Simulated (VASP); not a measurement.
Input of a VASP 6.6.1 run:

The input INCAR:

```
SYSTEM = Al3Co2
PREC = Accurate
ENCUT = 400
EDIFF = 1E-6
ISMEAR = -1
SIGMA = 0.1137
LREAL = Auto
LASPH = .True.
NELM = 120
ALGO = Normal
ISIF = 2
LWAVE = .False.
LCHARG = .True.
GGA = PE
LELF = .True.
LVHAR = .True.
ISYM = -1
NBANDS = 70
GGA_COMPAT = .False.
```

Contents of KPOINTS:

```
explicit points
1
Reciprocal
  0.25000000   0.25000000   0.25000000 1
```

POSCAR

```
Al3Co2
1.0
    6.8856700000      0.2998370000     -0.1355360000
    0.2998370000      6.3232090000      0.0556060000
   -0.1355360000      0.0556060000      6.4305730000
Al Co
12 8
Direct
    0.3607065299      0.1487555027      0.8938550300
    0.8268105609      0.6005375277     -0.0509602945
    0.6194205744      0.2485777179      0.4975169980
    0.6764442656      0.8160504378      0.2965418866
    0.3967294815      0.9184451268      0.5681820372
    0.1342402779      0.3754657787      0.3011582701
    0.9537155845      0.8645975353      0.6681628503
    0.4549237481      0.7249589488      0.9814242802
    0.1440077266      0.8151557864      0.2498786156
   -0.0472273233      0.1909447479     -0.0780859927
    0.8987423643      0.4809260319      0.5836955077
    0.2869414859      0.5466673815      0.6158547481
    0.7253691717      0.9298697417     -0.0134200639
    0.6153568306      0.6333486846      0.6360851539
    0.8687149479      0.1601863809      0.2884787756
    0.1744297988      0.5003676975     -0.0330186640
    0.3787748712      0.0938453771      0.2439727012
    0.4599695022      0.5489680850      0.3106713052
    0.6484918885      0.3224360856      0.0554864420
    0.1369045688      0.1602135828      0.5996830549
```

Potentials or basis: VASP PAW PBE potentials, release 64 (Al, Co).

Launch:

```console
$ cat potpaw_PBE.64/Al/POTCAR potpaw_PBE.64/Co/POTCAR > POTCAR
$ mpirun -np 1 vasp_std > vasp.out
```

Problem. Predict the largest force.

Solution. 3.372 eV/Å.

Problem. What does it give for the pressure?

Solution. 3.0 GPa.

Stress tensor (GPa, compression positive):
```
 1.64 -3.62 -4.71
-3.62  3.34 -4.70
-4.71 -4.70  3.88
```

Caveat: the atoms stand as in a frame of molecular dynamics; the run has no spin polarisation. Spin polarisation is off, so any magnetic state and its effect on volume and gap are missing.

Time and hardware: the PBE single point behind this (20 atoms in its input) took 38 s (wall time) on one MPI rank of Intel Xeon 6975P-C (Granite Rapids). The host was shared with other jobs.
